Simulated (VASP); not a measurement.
# CaRe2 (Fd-3m) in VASP: single point with PBE

Aim: the single point of CaRe2 with PBE.

Everything below comes from runs of VASP 6.6.1. Logs are shortened: lines on timing, memory, paths and dates and some standing lists are left out, and cuts for length are marked.

## Step 1: The cell of the first run

Symmetry: Fd-3m, No. 227, cubic system. The conventional cell has a = 7.540 Å, b = 7.540 Å, c = 7.540 Å, α = 90.00°, β = 90.00°, γ = 90.00°. Within 3.5 Å of Re (site symmetry -3m) lie 6 Re at 2.67 Å and 6 Ca at 3.13 Å. Within 4.1 Å of Ca (site symmetry -43m) lie 12 Re at 3.13 Å and 4 Ca at 3.27 Å.

## Step 2: Single point, PBE

INCAR reads:

```
PREC     = Accurate       # precision mode
ENCUT    = 600            # plane-wave cutoff, eV
EDIFF    = 1E-6           # SCF threshold, eV
ISMEAR   = 1              # smearing method
SIGMA    = 0.0495         # smearing width, eV
LREAL    = False          # projectors in reciprocal space
LASPH    = True           # aspherical terms in the spheres
NELM     = 120            # most SCF steps
ALGO     = Normal         # electronic algorithm
ISIF     = 2              # what is computed and relaxed
LWAVE    = False          # write WAVECAR
LCHARG   = False          # write CHGCAR
GGA      = PE             # functional
NBANDS   = 33             # bands
GGA_COMPAT= False
```

KPOINTS reads:

```
regular mesh
0
Gamma
  8 8 8
```

POSCAR reads:

```
CaRe2
1.0
    0.0000000000      3.7701040000      3.7701040000
    3.7701040000      0.0000000000      3.7701040000
    3.7701040000      3.7701040000      0.0000000000
Re Ca
4 2
Direct
    0.6250000000      0.6250000000      0.6250000000
    0.1250000000      0.6250000000      0.6250000000
    0.6250000000      0.6250000000      0.1250000000
    0.6250000000      0.1250000000      0.6250000000
    0.0000000000      0.0000000000      0.0000000000
    0.2500000000      0.2500000000      0.2500000000
```

Potentials or basis: VASP PAW PBE potentials, release 64 (Re, Ca_sv).

On the command line:

```
$ cat potpaw_PBE.64/Re/POTCAR potpaw_PBE.64/Ca_sv/POTCAR > POTCAR
$ mpirun -np 1 vasp_std > vasp.out
```

OUTCAR:

```text
PREC = Accurate
   ENCUT = 600
   EDIFF = 1E-6
   ISMEAR = 1
   LREAL = False
   LASPH = True
   NELM = 120
   ISIF = 2
   GGA = PE

 ion  position               nearest neighbor table
   1  0.625  0.625  0.625-   2 2.67   3 2.67   4 2.67   3 2.67   4 2.67   2 2.67   6 3.13   5 3.13
                             6 3.13   5 3.13   6 3.13   5 3.13
   2  0.125  0.625  0.625-   1 2.67   3 2.67   4 2.67   1 2.67   3 2.67   4 2.67   5 3.13   6 3.13
                             6 3.13   6 3.13   5 3.13   5 3.13
   3  0.625  0.625  0.125-   1 2.67   1 2.67   2 2.67   4 2.67   4 2.67   2 2.67   6 3.13   5 3.13
                             6 3.13   5 3.13   6 3.13   5 3.13
   4  0.625  0.125  0.625-   1 2.67   3 2.67   1 2.67   2 2.67   3 2.67   2 2.67   6 3.13   5 3.13
                             6 3.13   6 3.13   5 3.13   5 3.13
   5  0.000  0.000  0.000-   4 3.13   2 3.13   1 3.13   3 3.13   3 3.13   3 3.13   1 3.13   2 3.13
                             4 3.13   2 3.13   1 3.13   4 3.13
   6  0.250  0.250  0.250-   3 3.13   1 3.13   2 3.13   4 3.13   2 3.13   4 3.13   1 3.13   4 3.13
                             3 3.13   1 3.13   3 3.13   2 3.13

  LATTYP: Found a face centered cubic cell.
 ALAT       =     7.5402080000

  Lattice vectors:

 A1 = (   0.0000000000,   3.7701040000,   3.7701040000)
 A2 = (   3.7701040000,   0.0000000000,   3.7701040000)
 A3 = (   3.7701040000,   3.7701040000,   0.0000000000)

Analysis of symmetry for initial positions (statically):
=====================================================================
 Subroutine PRICEL returns:
 Original cell was already a primitive cell.

 Routine SETGRP: Setting up the symmetry group for a
 face centered cubic supercell.

 Subroutine GETGRP returns: Found 48 space group operations
 (whereof 24 operations were pure point group operations)
 out of a pool of 48 trial point group operations.

The static configuration has the point symmetry T_d .
 The point group associated with its full space group is O_h .

Analysis of symmetry for dynamics (positions and initial velocities):
=====================================================================
 Subroutine PRICEL returns:
 Original cell was already a primitive cell.

 Routine SETGRP: Setting up the symmetry group for a
 face centered cubic supercell.

 Subroutine GETGRP returns: Found 48 space group operations
 (whereof 24 operations were pure point group operations)
 out of a pool of 48 trial point group operations.

The dynamic configuration has the point symmetry T_d .
 The point group associated with its full space group is O_h .

 Subroutine INISYM returns: Found 48 space group operations
 (whereof 24 operations are pure point group operations),
 and found     1 'primitive' translations

----------------------------------------------------------------------------------------

                                     Primitive cell

  volume of cell :     107.1741

  direct lattice vectors                    reciprocal lattice vectors
     0.000000000  3.770104000  3.770104000    -0.132622336  0.132622336  0.132622336
     3.770104000  0.000000000  3.770104000     0.132622336 -0.132622336  0.132622336
     3.770104000  3.770104000  0.000000000     0.132622336  0.132622336 -0.132622336

  length of vectors
     5.331732208  5.331732208  5.331732208     0.229708624  0.229708624  0.229708624

  position of ions in fractional coordinates (direct lattice)
     0.625000000  0.625000000  0.625000000
     0.125000000  0.625000000  0.625000000
     0.625000000  0.625000000  0.125000000
     0.625000000  0.125000000  0.625000000
     0.000000000  0.000000000  0.000000000
     0.250000000  0.250000000  0.250000000

  ion indices of the primitive-cell ions
   primitive index   ion index
                 1           1
                 2           2
                 3           3
                 4           4
                 5           5
                 6           6

----------------------------------------------------------------------------------------

 KPOINTS: regular mesh

Automatic generation of k-mesh.
 Grid dimensions read from file:
 generate k-points for:    8    8    8

 Generating k-lattice:

  Cartesian coordinates                     Fractional coordinates (reciprocal lattice)
    -0.016577792  0.016577792  0.016577792     0.125000000  0.000000000  0.000000000
     0.016577792 -0.016577792  0.016577792     0.000000000  0.125000000  0.000000000
     0.016577792  0.016577792 -0.016577792     0.000000000  0.000000000  0.125000000

  Length of vectors
     0.028713578  0.028713578  0.028713578

  Shift w.r.t. Gamma in fractional coordinates (k-lattice)
     0.000000000  0.000000000  0.000000000

 Subroutine IBZKPT returns following result:
 ===========================================

 Found     29 irreducible k-points:

 Following reciprocal coordinates:
            Coordinates               Weight
  0.000000  0.000000  0.000000      1.000000
  0.125000  0.000000  0.000000      8.000000
  0.250000  0.000000  0.000000      8.000000
  0.375000  0.000000  0.000000      8.000000
  0.500000  0.000000  0.000000      4.000000
  0.125000  0.125000  0.000000      6.000000
[... 16 lines left out ...]
  0.500000  0.250000  0.125000     48.000000
 -0.375000  0.250000  0.125000     24.000000
 [... further k-points ...]
   k-points           NKPTS =     29   k-points in BZ     NKDIM =     29   number of bands    NBANDS=     33
   number of dos      NEDOS =    301   number of ions     NIONS =      6
   total plane-waves  NPLWV = 110592
   dimension x,y,z NGX =    48 NGY =   48 NGZ =   48
   dimension x,y,z NGXF=    96 NGYF=   96 NGZF=   96
   ions per type =               4   2
   NGX,Y,Z   is equivalent  to a cutoff of  14.97, 14.97, 14.97 a.u.
   NGXF,Y,Z  is equivalent  to a cutoff of  29.93, 29.93, 29.93 a.u.
 SYSTEM =  unknown system
   PREC   = accura    normal or accurate (medium, high low for compatibility)
   ISTART =      0    job   : 0-new  1-cont  2-samecut
   ICHARG =      2    charge: 1-file 2-atom 10-const
   ISPIN  =      1    spin polarized calculation?
   LNONCOLLINEAR =      F non collinear calculations
   LSORBIT =      F    spin-orbit coupling
   LASPH  =      T    aspherical Exc in radial PAW
   ENCUT  =  600.0 eV  44.10 Ry    6.64 a.u.  10.65 10.65 10.65*2*pi/ulx,y,z
   NELM   =    120;   NELMIN=  2; NELMDL= -5     # of ELM steps
   EDIFF  = 0.1E-05   stopping-criterion for ELM
   LREAL  =      F    real-space projection
   EDIFFG = 0.1E-04   stopping-criterion for IOM
   NSW    =      0    number of steps for IOM
   IBRION =     -1    ionic relax: 0-MD 1-quasi-New 2-CG
   NFREE  =      0    steps in history (QN), initial steepest desc. (CG)
   ISIF   =      2    stress and relaxation
   ISYM   =      2    0-nonsym 1-usesym 2-fastsym
   POTIM  = 0.5000    time-step for ionic-motion
   TEBEG  =    0.0;   TEEND  =   0.0 temperature during run
   PSTRESS=    0.0 pullay stress
   NELECT =      48.0000    total number of electrons
   NUPDOWN=      -1.0000    fix difference up-down
   EMIN   =  10.00;   EMAX   =-10.00  energy-range for DOS
   EFERMI =   0.00;   METHOD = LEGACY
   ISMEAR =     1;   SIGMA  =   0.05  broadening in eV -4-tet -1-fermi 0-gaus
   EFERMI_NEDOS =   21; number of points for ismear=-14 and -15
   IALGO  =     38    algorithm
   IMIX   =      4    mixing-type and parameters
     AMIX     =   0.40;   BMIX     =  1.00
     AMIX_MAG =   1.60;   BMIX_MAG =  1.00
  volume/ion in A,a.u.               =      17.86       120.54
  Fermi-wavevector in a.u.,A,eV,Ry     =   1.252541  2.366959 21.345618  1.568859
  Thomas-Fermi vector in A             =   2.386436
   LORBIT       =      0    0 simple, 1 ext, 2 COOP (PROOUT), +10 PAW based schemes
   GGA     = PE    functional components
   LHFCALC =     F    Hartree Fock is set to
   AEXX    =    0.0000 exact exchange contribution
   IVDW    =     0    specifies the selected vdW correction
   LEPSILON=     F    determine dielectric tensor
   LRPA    =     F    only Hartree local field effects (RPA)
 non-spin polarized calculation
 Methfessel and Paxton  Order N= 1 SIGMA  =   0.05
  energy-cutoff  :      600.00
  volume of cell :      107.17
 maximum number of plane-waves:      3600
 NGX is ok and might be reduce to    48

 number of electron      48.0000002 magnetization

 Free energy of the ion-electron system (eV)
  ---------------------------------------------------
  ext. energy  EPLUGINS =         0.00000000
  ---------------------------------------------------
  free energy    TOTEN  =       -51.96152704 eV

  energy without entropy =      -51.96146455  energy(sigma->0) =      -51.96150621

 E-fermi :   5.8102     XC(G=0): -11.9880

 val. band max:        5.8066025253   @ k =   0.2500   0.2500   0.0000
 cond. band min:       5.8253545031   @ k =   0.2500   0.0000   0.0000
 fundamental gap:      0.0187519778
 Fermi energy:         5.8101848079

 k-point     1 :       0.0000    0.0000    0.0000
  band No.  band energies     occupation
      1     -33.3982      2.00000
      2     -33.2997      2.00000
      3     -14.6377      2.00000
      4     -14.6377      2.00000
      5     -14.6377      2.00000
      6     -14.3867      2.00000
[... 25 lines left out ...]
     32       8.0199      0.00000
     33      10.8944      0.00000

 k-point     2 :       0.1250    0.0000    0.0000
  band No.  band energies     occupation
      1     -33.3952      2.00000
      2     -33.3025      2.00000
      3     -14.6403      2.00000
      4     -14.6403      2.00000
      5     -14.6343      2.00000
      6     -14.3935      2.00000
[... 25 lines left out ...]
     32       7.7968      0.00000
     33      10.8227      0.00000
[... 754 lines left out ...]
     32       8.8121      0.00000
     33       9.9281      0.00000

 k-point    24 :      -0.3750    0.2500    0.1250
  band No.  band energies     occupation
      1     -33.3650      2.00000
      2     -33.3314      2.00000
      3     -14.6993      2.00000
      4     -14.6667      2.00000
      5     -14.5822      2.00000
      6     -14.4450      2.00000
[... 25 lines left out ...]
     32       8.7692      0.00000
     33       9.8324      0.00000

 [... further k-points ...]

------------------------ aborting loop because EDIFF is reached ----------------------------------------

  FORCE on cell =-STRESS in cart. coord.  units (eV):
  Direction    XX          YY          ZZ          XY          YZ          ZX
  --------------------------------------------------------------------------------------
  -------------------------------------------------------------------------------------
  Total        5.7914579      5.7914579      5.7914579     -0.0000000     -0.0000000     -0.0000000
  in kB       86.5781887     86.5781887     86.5781887     -0.0000000     -0.0000000     -0.0000000
  external PRESSURE =      86.5781887 kB  Pullay stress =       0.0000000 kB

 VOLUME and BASIS-vectors are now :
 -----------------------------------------------------------------------------
  energy-cutoff  :      600.00
  volume of cell :      107.17
      direct lattice vectors                 reciprocal lattice vectors
     0.000000000  3.770104000  3.770104000    -0.132622336  0.132622336  0.132622336
     3.770104000  0.000000000  3.770104000     0.132622336 -0.132622336  0.132622336
     3.770104000  3.770104000  0.000000000     0.132622336  0.132622336 -0.132622336

 POSITION                                       TOTAL-FORCE (eV/Angst)
 -----------------------------------------------------------------------------------
      4.71263      4.71263      4.71263         0.000000     -0.000000      0.000000
      4.71263      2.82758      2.82758         0.000000     -0.000000      0.000000
      2.82758      2.82758      4.71263         0.000000     -0.000000      0.000000
      2.82758      4.71263      2.82758         0.000000     -0.000000      0.000000
      0.00000      0.00000      0.00000        -0.000000     -0.000000     -0.000000
      1.88505      1.88505      1.88505         0.000000      0.000000      0.000000
 -----------------------------------------------------------------------------------
    total drift:                               -0.000000     -0.000000     -0.000000

  FREE ENERGIE OF THE ION-ELECTRON SYSTEM (eV)
  ---------------------------------------------------
  free  energy   TOTEN  =       -51.9615270399 eV

  energy  without entropy=      -51.9614645497  energy(sigma->0) =      -51.96150621
```

Run time: 7.4 min. Hardware: 1 thread of Intel Xeon 8259CL, shared host; peak memory 0.38 GiB.

What came out:

```yaml
Free_energy: -51.9615 eV
Pressure: 8.7 GPa
Band_gap_on_the_k_mesh: zero (bands 24 and 25 overlap by 2.21 eV)
```

Caveat: the cell stands under pressure; spin-orbit coupling is left out, which moves the levels of the heavy elements.
